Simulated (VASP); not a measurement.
Here is a VASP 6.6.1 calculation.

File INCAR:

```
PREC = Accurate
ENCUT = 400
EDIFF = 1E-6
ISMEAR = 0
SIGMA = 0.01
LREAL = False
LASPH = True
NELM = 120
ALGO = Normal
ISIF = 2
LWAVE = False
LCHARG = True
GGA = PS
LELF = True
LVHAR = True
NBANDS = 14
GGA_COMPAT = False
NELMDL = -8
```

File KPOINTS:

```
Automatic mesh
0
Gamma
  1 1 1
```

File POSCAR:

```
Cl
1.0
   10.0000000000      0.0000000000      0.0000000000
    0.0000000000     10.5000000000      0.0000000000
    0.0000000000      0.0000000000     11.0000000000
Cl
2
Direct
    0.5000000000      0.5000000000      0.4096093285
    0.5000000000      0.5000000000      0.5903906715
```

Potentials or basis: VASP PAW PBE potentials, release 64 (Cl).

Command:

```console
$ cat potpaw_PBE.64/Cl/POTCAR > POTCAR
$ mpirun -np 1 vasp_gam > vasp.out
```

Q: Estimate the largest force.

A: 0.167 eV/Å.

Q: Estimate the gap between the frontier levels.

A: 3.06 eV.

Forces in eV/Å, atoms in the order of the input:
```
Cl   0.000  0.000  0.167
Cl   0.000  0.000 -0.167
```

Caveat: the PAW data sets were made with another functional, which shifts forces and pressure a little.

The PBEsol single point behind this (2 atoms in its input) needed 38 s (wall time) on one MPI rank of Intel Xeon Platinum 8488C (Sapphire Rapids). The host was shared, so the time is rough.
